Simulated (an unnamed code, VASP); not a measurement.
## Two plane-wave programs on Bi

```
CELL_PARAMETERS angstrom
-4.42846 4.42846 1.35926
4.42846 -4.42846 1.35926
4.42846 4.42846 -1.35926
ATOMIC_POSITIONS crystal
Bi 0.00000 0.00000 0.00000
```

Alike in both runs: task single point; functional PBEsol; k mesh 16 × 16 × 16; occupations gaussian, width 0.1 eV; no spin polarisation.

|  | VASP | unnamed code |
| --- | --- | --- |
| version | VASP 6.6.1 | unnamed code |
| potentials or method | VASP PAW PBE potentials, release 64 (Bi_d) | scalar-relativistic, plane waves, PAW |
| plane-wave cutoff (eV) | 520 | 420 |
| valence electrons in the cell | 15 | 15 |

|  | VASP | unnamed code | unnamed code less VASP |
| --- | --- | --- | --- |
| gap on the k mesh at the Fermi level (eV) | none | none | - |
| pressure (GPa) | 1.2 | 1.3 | +0.06 |
| traceless stress, the component that is largest in VASP (GPa) | 2.68 | 2.74 | +0.059 |

VASP's potentials were made for PBE, not for PBEsol. A gap of «none» marks a metal or a gap that the smearing closes. With one functional, cell and mesh, what is left measures potentials, basis and numerics.

Spin-orbit coupling is off throughout.
